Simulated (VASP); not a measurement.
# Nb3CrGa (Pm-3m) in VASP: a series of runs, part 2 of 2

VASP 6.6.1. The steps go on from the part before.

**3. Relaxation of cell and atoms, PBE, collinear spin, ferromagnetic start**

This run uses another cell than the first one, of 21.36 Å³/atom.

Input file INCAR:

```
SYSTEM = Nb3CrGa
PREC = Accurate ; ENCUT = 600
EDIFF = 1E-6 ; ISMEAR = 0
SIGMA = 0.1 ; LREAL = .False.
LASPH = .True. ; NELM = 150
ALGO = Fast ; ISIF = 3
LWAVE = .False. ; LCHARG = .False.
ISPIN = 2 ; MAGMOM = 0 0 0 4.28 0
LORBIT = 11 ; LMAXMIX = 4
GGA = PE ; IBRION = 2
NSW = 100 ; EDIFFG = -0.01
KPAR = 2
```

Input file KPOINTS:

```
regular mesh
0
Gamma
  8 8 8
  0 0 0
```

Input file POSCAR:

```
Nb3CrGa
1.0
    4.7442476931      0.0000000000      0.0000000000
    0.0000000000      4.7442476931      0.0000000000
    0.0000000000      0.0000000000      4.7442476931
Nb Cr Ga
3 1 1
Direct
    0.0000000000      0.5000000000      0.5000000000
    0.5000000000      0.0000000000      0.5000000000
    0.5000000000      0.5000000000      0.0000000000
    0.0000000000      0.0000000000      0.0000000000
    0.5000000000      0.5000000000      0.5000000000
```

Potentials or basis: VASP PAW PBE potentials, release 64 (Nb_sv, Cr_pv, Ga_d).

On the command line:

```sh
$ cat potpaw_PBE.64/Nb_sv/POTCAR potpaw_PBE.64/Cr_pv/POTCAR potpaw_PBE.64/Ga_d/POTCAR > POTCAR
$ mpirun -np 2 vasp_std > vasp.out
```

OUTCAR:

```text
SYSTEM = Nb3CrGa
   PREC = Accurate
   ENCUT = 600
   EDIFF = 1E-6
   ISMEAR = 0
   LREAL = .False.
   LASPH = .True.
   NELM = 150
   ISIF = 3
   ISPIN = 2
   LORBIT = 11
   GGA = PE
   IBRION = 2
   NSW = 100
   EDIFFG = -0.01

 ion  position               nearest neighbor table
   1  0.000  0.500  0.500-   5 2.37   5 2.37
   2  0.500  0.000  0.500-   5 2.37   5 2.37
   3  0.500  0.500  0.000-   5 2.37   5 2.37
   4  0.000  0.000  0.000-
   5  0.500  0.500  0.500-   1 2.37   2 2.37   3 2.37   3 2.37   2 2.37   1 2.37

  LATTYP: Found a simple cubic cell.
 ALAT       =     4.7442476931

  Lattice vectors:

 A1 = (   4.7442476931,   0.0000000000,   0.0000000000)
 A2 = (   0.0000000000,   4.7442476931,   0.0000000000)
 A3 = (   0.0000000000,   0.0000000000,   4.7442476931)

Analysis of symmetry for initial positions (statically):
=====================================================================
 Subroutine PRICEL returns:
 Original cell was already a primitive cell.

 Routine SETGRP: Setting up the symmetry group for a
 simple cubic supercell.

 Subroutine GETGRP returns: Found 48 space group operations
 (whereof 48 operations were pure point group operations)
 out of a pool of 48 trial point group operations.

The static configuration has the point symmetry O_h .

Analysis of symmetry for dynamics (positions and initial velocities):
=====================================================================
 Subroutine PRICEL returns:
 Original cell was already a primitive cell.

 Routine SETGRP: Setting up the symmetry group for a
 simple cubic supercell.

 Subroutine GETGRP returns: Found 48 space group operations
 (whereof 48 operations were pure point group operations)
 out of a pool of 48 trial point group operations.

The dynamic configuration has the point symmetry O_h .

Analysis of structural, dynamic, and magnetic symmetry:
=====================================================================
 Subroutine PRICEL returns:
[... 155 lines left out ...]

--------------------------------------- Ionic step        1  -------------------------------------------

 number of electron      64.0000000 magnetization       3.5345820

 Free energy of the ion-electron system (eV)
  ---------------------------------------------------
  ext. energy  EPLUGINS =         0.00000000
  ---------------------------------------------------
  free energy    TOTEN  =       -36.59674938 eV

  energy without entropy =      -36.56465462  energy(sigma->0) =      -36.58070200

------------------------ aborting loop because EDIFF is reached ----------------------------------------

  FORCE on cell =-STRESS in cart. coord.  units (eV):
  Direction    XX          YY          ZZ          XY          YZ          ZX
  --------------------------------------------------------------------------------------
  -------------------------------------------------------------------------------------
  Total        0.2962592      0.2962592      0.2962592      0.0000000      0.0000000     -0.0000000
  in kB        4.4450885      4.4450885      4.4450885      0.0000000      0.0000000     -0.0000000
  external PRESSURE =       4.4450885 kB  Pullay stress =       0.0000000 kB
[... 65 lines left out ...]
--------------------------------------- Ionic step        3  -------------------------------------------

 number of electron      64.0000000 magnetization       3.5353090

 Free energy of the ion-electron system (eV)
  ---------------------------------------------------
  ext. energy  EPLUGINS =         0.00000000
  ---------------------------------------------------
  free energy    TOTEN  =       -36.59742770 eV

  energy without entropy =      -36.56524763  energy(sigma->0) =      -36.58133766

 E-fermi :   7.0852     XC(G=0): -11.0004

 val. band max:        7.0757434136   @ k =   0.2500   0.0000   0.0000
 cond. band min:       7.0864329440   @ k =   0.3750   0.2500   0.0000
 fundamental gap:      0.0106895303
 Fermi energy:         7.0851879698

 spin component 1

 k-point     1 :       0.0000    0.0000    0.0000
  band No.  band energies     occupation
      1     -47.9952      1.00000
      2     -47.9491      1.00000
      3     -47.9491      1.00000
      4     -36.9646      1.00000
      5     -36.9646      1.00000
      6     -36.9646      1.00000
[... 1021 lines left out ...]
     39       8.8094      0.00000
     40       8.9344      0.00000

 [... further k-points ...]

 spin component 2

 k-point     1 :       0.0000    0.0000    0.0000
  band No.  band energies     occupation
      1     -48.1033      1.00000
      2     -48.0569      1.00000
      3     -48.0569      1.00000
      4     -33.2967      1.00000
      5     -33.2967      1.00000
      6     -33.2967      1.00000
[... 1055 lines left out ...]
  FREE ENERGIE OF THE ION-ELECTRON SYSTEM (eV)
  ---------------------------------------------------
  free  energy   TOTEN  =       -36.5974277045 eV

  energy  without entropy=      -36.5652476251  energy(sigma->0) =      -36.58133766

 reached required accuracy - stopping structural energy minimisation

 total charge

# of ion       s       p       d       tot
------------------------------------------
    1        2.170   5.992   2.372  10.535
    2        2.170   5.992   2.372  10.535
    3        2.170   5.992   2.372  10.535
    4        0.257   6.148   3.906  10.312
    5        1.088   1.304  10.077  12.469
--------------------------------------------------
tot          7.856  25.429  21.100  54.386

 magnetization (x)

# of ion       s       p       d       tot
------------------------------------------
    1       -0.004   0.001  -0.157  -0.160
    2       -0.004   0.001  -0.157  -0.160
    3       -0.004   0.001  -0.157  -0.160
    4        0.057   0.047   3.556   3.659
    5        0.004   0.009  -0.003   0.009
--------------------------------------------------
tot          0.047   0.059   3.083   3.189
```

It took 39 min on 2 MPI ranks of AMD EPYC 7R43 (Zen 3), shared host; peak memory 0.47 GiB.

What came out:

```
Free energy                                           : -36.5974 eV
Relaxed volume                                        : 21.45 Å³/atom
Relaxed cell                                          : a = 4.751 Å, b = 4.751 Å, c = 4.751 Å, α = 90.00°, β = 90.00°, γ = 90.00°
Space group after relaxing (to 0.1 Å)                 : Pm-3m (No. 221)
Energy gained by relaxing                             : 0.1 meV/atom
Ionic steps                                           : 3
Pressure after relaxing                               : 0.0 GPa
Net moment                                            : 3.54 μB per cell
Site moments                                          : Nb -0.16; Cr +3.66; Ga +0.01 μB
Valence electrons inside the program's atomic spheres : Nb 10.54; Cr 10.31; Ga 12.47
```

The path:
```tsv
step	energy change (eV)	largest force (eV/Å)	pressure (GPa)	volume (Å³)
1	0.0000	0.0000	0.44	106.78
2	0.0000	0.0000	-0.45	107.70
3	-0.0007	0.0000	0.00	107.25
```

Final structure:
```
Nb Cr Ga
1.0
     4.75114    0.00000    0.00000
     0.00000    4.75114    0.00000
     0.00000    0.00000    4.75114
Nb Cr Ga
3 1 1
Direct
  0.00000 0.50000 0.50000
  0.50000 0.00000 0.50000
  0.50000 0.50000 0.00000
  0.00000 0.00000 0.00000
  0.50000 0.50000 0.50000
```
